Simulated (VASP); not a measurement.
# Sn (Fd-3m) in VASP: single point with BLYP

Aim: the single point of Sn with BLYP.

Everything below comes from runs of VASP 6.6.1. Logs are shortened: lines on timing, memory, paths and dates and some standing lists are left out, and cuts for length are marked.

## 1. The cell of the first run

It takes space group Fd-3m (No. 227, cubic). Conventional cell: a = 6.467 Å, b = 6.467 Å, c = 6.467 Å, α = 90.00°, β = 90.00°, γ = 90.00°. Within 3.7 Å of Sn (site symmetry -43m) lie 4 Sn at 2.80 Å.

This isn't the form of Sn at room conditions, which is tetragonal (white tin).

## 2. Single point, BLYP

The input, INCAR:

```
AGGAC = 1.0
AGGAX = 1.0
ALDAC = 0.0
ALDAX = 1.0
ALGO = Normal
EDIFF = 1E-6
ENCUT = 500
GGA = B5
GGA_COMPAT = False
ISIF = 2
ISMEAR = -1
LASPH = True
LCHARG = True
LELF = True
LREAL = False
LVHAR = True
LWAVE = False
NBANDS = 21
NELM = 120
PREC = Accurate
SIGMA = 0.1
```

The input, KPOINTS:

```
k-points
0
Gamma
  9 9 9
```

The input, POSCAR:

```
Sn
1.0
    0.0000000000      3.2333428000      3.2333428000
    3.2333428000      0.0000000000      3.2333428000
    3.2333428000      3.2333428000      0.0000000000
Sn
2
Direct
    0.0000000000      0.0000000000      0.0000000000
    0.2500000000      0.2500000000      0.2500000000
```

Potentials or basis: VASP PAW PBE potentials, release 64 (Sn_d).

Launch:

```sh
$ cat potpaw_PBE.64/Sn_d/POTCAR > POTCAR
$ mpirun -np 1 vasp_std > vasp.out
```

OUTCAR:

```text
EDIFF = 1E-6
   ENCUT = 500
   GGA = B5
   ISIF = 2
   ISMEAR = -1
   LASPH = True
   LREAL = False
   NELM = 120
   PREC = Accurate

 ion  position               nearest neighbor table
   1  0.000  0.000  0.000-   2 2.80   2 2.80   2 2.80   2 2.80
   2  0.250  0.250  0.250-   1 2.80   1 2.80   1 2.80   1 2.80

  LATTYP: Found a face centered cubic cell.
 ALAT       =     6.4666856000

  Lattice vectors:

 A1 = (   0.0000000000,   3.2333428000,   3.2333428000)
 A2 = (   3.2333428000,   0.0000000000,   3.2333428000)
 A3 = (   3.2333428000,   3.2333428000,   0.0000000000)

Analysis of symmetry for initial positions (statically):
=====================================================================
 Subroutine PRICEL returns:
 Original cell was already a primitive cell.

 Routine SETGRP: Setting up the symmetry group for a
 face centered cubic supercell.

 Subroutine GETGRP returns: Found 48 space group operations
 (whereof 24 operations were pure point group operations)
 out of a pool of 48 trial point group operations.

The static configuration has the point symmetry T_d .
 The point group associated with its full space group is O_h .

Analysis of symmetry for dynamics (positions and initial velocities):
=====================================================================
 Subroutine PRICEL returns:
 Original cell was already a primitive cell.

 Routine SETGRP: Setting up the symmetry group for a
 face centered cubic supercell.

 Subroutine GETGRP returns: Found 48 space group operations
 (whereof 24 operations were pure point group operations)
 out of a pool of 48 trial point group operations.

The dynamic configuration has the point symmetry T_d .
 The point group associated with its full space group is O_h .

 Subroutine INISYM returns: Found 48 space group operations
 (whereof 24 operations are pure point group operations),
 and found     1 'primitive' translations

----------------------------------------------------------------------------------------

                                     Primitive cell

  volume of cell :      67.6060

  direct lattice vectors                    reciprocal lattice vectors
     0.000000000  3.233342800  3.233342800    -0.154638723  0.154638723  0.154638723
     3.233342800  0.000000000  3.233342800     0.154638723 -0.154638723  0.154638723
     3.233342800  3.233342800  0.000000000     0.154638723  0.154638723 -0.154638723

  length of vectors
     4.572637240  4.572637240  4.572637240     0.267842124  0.267842124  0.267842124

  position of ions in fractional coordinates (direct lattice)
     0.000000000  0.000000000  0.000000000
     0.250000000  0.250000000  0.250000000

  ion indices of the primitive-cell ions
   primitive index   ion index
                 1           1
                 2           2

----------------------------------------------------------------------------------------

 KPOINTS: k-points

Automatic generation of k-mesh.
 Grid dimensions read from file:
 generate k-points for:    9    9    9

 Generating k-lattice:

  Cartesian coordinates                     Fractional coordinates (reciprocal lattice)
    -0.017182080  0.017182080  0.017182080     0.111111111  0.000000000  0.000000000
     0.017182080 -0.017182080  0.017182080     0.000000000  0.111111111  0.000000000
     0.017182080  0.017182080 -0.017182080     0.000000000  0.000000000  0.111111111

  Length of vectors
     0.029760236  0.029760236  0.029760236

  Shift w.r.t. Gamma in fractional coordinates (k-lattice)
     0.000000000  0.000000000  0.000000000

 Subroutine IBZKPT returns following result:
 ===========================================

 Found     35 irreducible k-points:

 Following reciprocal coordinates:
            Coordinates               Weight
  0.000000  0.000000  0.000000      1.000000
  0.111111  0.000000  0.000000      8.000000
  0.222222  0.000000  0.000000      8.000000
  0.333333  0.000000  0.000000      8.000000
  0.444444  0.000000  0.000000      8.000000
  0.111111  0.111111  0.000000      6.000000
[... 16 lines left out ...]
 -0.333333  0.333333  0.000000     12.000000
  0.444444  0.444444  0.000000      6.000000
 [... further k-points ...]
   k-points           NKPTS =     35   k-points in BZ     NKDIM =     35   number of bands    NBANDS=     21
   number of dos      NEDOS =    301   number of ions     NIONS =      2
   total plane-waves  NPLWV =  46656
   dimension x,y,z NGX =    36 NGY =   36 NGZ =   36
   dimension x,y,z NGXF=    72 NGYF=   72 NGZF=   72
   ions per type =               2
   NGX,Y,Z   is equivalent  to a cutoff of  13.09, 13.09, 13.09 a.u.
   NGXF,Y,Z  is equivalent  to a cutoff of  26.18, 26.18, 26.18 a.u.
 SYSTEM =  unknown system
   PREC   = accura    normal or accurate (medium, high low for compatibility)
   ISTART =      0    job   : 0-new  1-cont  2-samecut
   ICHARG =      2    charge: 1-file 2-atom 10-const
   ISPIN  =      1    spin polarized calculation?
   LNONCOLLINEAR =      F non collinear calculations
   LSORBIT =      F    spin-orbit coupling
   LASPH  =      T    aspherical Exc in radial PAW
   ENCUT  =  500.0 eV  36.75 Ry    6.06 a.u.   8.34  8.34  8.34*2*pi/ulx,y,z
   NELM   =    120;   NELMIN=  2; NELMDL= -5     # of ELM steps
   EDIFF  = 0.1E-05   stopping-criterion for ELM
   LREAL  =      F    real-space projection
   EDIFFG = 0.1E-04   stopping-criterion for IOM
   NSW    =      0    number of steps for IOM
   IBRION =     -1    ionic relax: 0-MD 1-quasi-New 2-CG
   NFREE  =      0    steps in history (QN), initial steepest desc. (CG)
   ISIF   =      2    stress and relaxation
   ISYM   =      2    0-nonsym 1-usesym 2-fastsym
   POTIM  = 0.5000    time-step for ionic-motion
   TEBEG  =    0.0;   TEEND  =   0.0 temperature during run
   PSTRESS=    0.0 pullay stress
   NELECT =      28.0000    total number of electrons
   NUPDOWN=      -1.0000    fix difference up-down
   EMIN   =  10.00;   EMAX   =-10.00  energy-range for DOS
   EFERMI =   0.00;   METHOD = LEGACY
   ISMEAR =    -1;   SIGMA  =   0.10  broadening in eV -4-tet -1-fermi 0-gaus
   EFERMI_NEDOS =   21; number of points for ismear=-14 and -15
   IALGO  =     38    algorithm
   IMIX   =      4    mixing-type and parameters
     AMIX     =   0.40;   BMIX     =  1.00
     AMIX_MAG =   1.60;   BMIX_MAG =  1.00
  volume/ion in A,a.u.               =      33.80       228.11
  Fermi-wavevector in a.u.,A,eV,Ry     =   1.220298  2.306028 20.260793  1.489126
  Thomas-Fermi vector in A             =   2.355520
   LORBIT       =      0    0 simple, 1 ext, 2 COOP (PROOUT), +10 PAW based schemes
   GGA     = B5    functional components
   LHFCALC =     F    Hartree Fock is set to
   AEXX    =    0.0000 exact exchange contribution
   IVDW    =     0    specifies the selected vdW correction
   LEPSILON=     F    determine dielectric tensor
   LRPA    =     F    only Hartree local field effects (RPA)
 non-spin polarized calculation
  energy-cutoff  :      500.00
  volume of cell :       67.61
 maximum number of plane-waves:      1759
 NGX is ok and might be reduce to    36

 number of electron      28.0000008 magnetization

 Free energy of the ion-electron system (eV)
  ---------------------------------------------------
  ext. energy  EPLUGINS =         0.00000000
  ---------------------------------------------------
  free energy    TOTEN  =        -6.26012957 eV

  energy without entropy =       -6.25325276  energy(sigma->0) =       -6.25669117

 E-fermi :   6.2034     XC(G=0):  -8.3513

 val. band max:        6.0437004110   @ k =   0.1111   0.0000   0.0000
 cond. band min:       6.2121879755   @ k =   0.4444   0.0000   0.0000
 fundamental gap:      0.1684875645
 Fermi energy:         6.2034307866

 k-point     1 :       0.0000    0.0000    0.0000
  band No.  band energies     occupation
      1     -15.4806      2.00000
      2     -15.4806      2.00000
      3     -15.4806      2.00000
      4     -15.4159      2.00000
      5     -15.4159      2.00000
      6     -15.0974      2.00000
[... 13 lines left out ...]
     20      14.3219      0.00000
     21      14.3219      0.00000

 k-point     2 :       0.1111    0.0000    0.0000
  band No.  band energies     occupation
      1     -15.4897      2.00000
      2     -15.4897      2.00000
      3     -15.4775      2.00000
      4     -15.4030      2.00000
      5     -15.4030      2.00000
      6     -15.1156      2.00000
[... 13 lines left out ...]
     20      13.5444      0.00000
     21      13.5444      0.00000

 k-point     3 :       0.2222    0.0000    0.0000
  band No.  band energies     occupation
      1     -15.5040      2.00000
      2     -15.5040      2.00000
      3     -15.4695      2.00000
      4     -15.3800      2.00000
      5     -15.3800      2.00000
      6     -15.1363      2.00000
[... 13 lines left out ...]
     20      13.2103      0.00000
     21      13.2103      0.00000

 k-point     4 :       0.3333    0.0000    0.0000
  band No.  band energies     occupation
      1     -15.5135      2.00000
      2     -15.5135      2.00000
      3     -15.4602      2.00000
      4     -15.3622      2.00000
      5     -15.3622      2.00000
      6     -15.1499      2.00000
[... 13 lines left out ...]
     20      13.6918      0.00000
     21      13.6918      0.00000

 k-point     5 :       0.4444    0.0000    0.0000
  band No.  band energies     occupation
      1     -15.5176      2.00000
      2     -15.5176      2.00000
      3     -15.4539      2.00000
      4     -15.3540      2.00000
      5     -15.3540      2.00000
      6     -15.1554      2.00000
[... 13 lines left out ...]
     20      14.7816      0.00000
     21      14.7816      0.00000
[... 382 lines left out ...]
     20      15.7820      0.00000
     21      16.1132      0.00000

 k-point    22 :      -0.4444    0.3333    0.0000
  band No.  band energies     occupation
      1     -15.5533      2.00000
      2     -15.5330      2.00000
      3     -15.4003      2.00000
      4     -15.3085      2.00000
      5     -15.2813      2.00000
      6     -15.2424      2.00000
[... 13 lines left out ...]
     20      14.9388      0.00000
     21      16.6870      0.00000

 k-point    23 :      -0.3333    0.3333    0.0000
  band No.  band energies     occupation
      1     -15.5580      2.00000
      2     -15.5339      2.00000
      3     -15.3929      2.00000
      4     -15.2875      2.00000
      5     -15.2782      2.00000
      6     -15.2584      2.00000
[... 13 lines left out ...]
     20      13.7534      0.00000
     21      17.0618      0.00000

 k-point    24 :       0.4444    0.4444    0.0000
  band No.  band energies     occupation
      1     -15.5325      2.00000
      2     -15.5325      2.00000
      3     -15.4219      2.00000
      4     -15.3604      2.00000
      5     -15.2769      2.00000
      6     -15.2193      2.00000
[... 13 lines left out ...]
     20      16.2579      0.00000
     21      16.5312      0.00000

 [... further k-points ...]

------------------------ aborting loop because EDIFF is reached ----------------------------------------

  FORCE on cell =-STRESS in cart. coord.  units (eV):
  Direction    XX          YY          ZZ          XY          YZ          ZX
  --------------------------------------------------------------------------------------
  -------------------------------------------------------------------------------------
  Total        2.7487973      2.7487973      2.7487973      0.0000000      0.0000000     -0.0000000
  in kB       65.1430432     65.1430432     65.1430432      0.0000000      0.0000000     -0.0000000
  external PRESSURE =      65.1430432 kB  Pullay stress =       0.0000000 kB

 VOLUME and BASIS-vectors are now :
 -----------------------------------------------------------------------------
  energy-cutoff  :      500.00
  volume of cell :       67.61
      direct lattice vectors                 reciprocal lattice vectors
     0.000000000  3.233342800  3.233342800    -0.154638723  0.154638723  0.154638723
     3.233342800  0.000000000  3.233342800     0.154638723 -0.154638723  0.154638723
     3.233342800  3.233342800  0.000000000     0.154638723  0.154638723 -0.154638723

 POSITION                                       TOTAL-FORCE (eV/Angst)
 -----------------------------------------------------------------------------------
      0.00000      0.00000      0.00000         0.000000      0.000000      0.000000
      1.61667      1.61667      1.61667        -0.000000     -0.000000     -0.000000
 -----------------------------------------------------------------------------------
    total drift:                                0.000000      0.000000      0.000000

  FREE ENERGIE OF THE ION-ELECTRON SYSTEM (eV)
  ---------------------------------------------------
  free  energy   TOTEN  =        -6.2601295687 eV

  energy  without entropy=       -6.2532527635  energy(sigma->0) =       -6.25669117
```

It took 64 s on 1 thread of Intel Xeon 8481C, shared host; peak memory 0.21 GiB.

What came out:

- Free energy: -6.2601 eV
- Pressure: 6.5 GPa
- Band gap on the k mesh: zero (bands 14 and 15 overlap by 0.07 eV)

Caveat: the cell stands under pressure; the PAW data sets were made with another functional, which shifts forces and pressure a little; spin-orbit coupling is left out, which moves the levels of the heavy elements.

The gap in the log of VASP goes by the Fermi energy; the results here count the filled bands.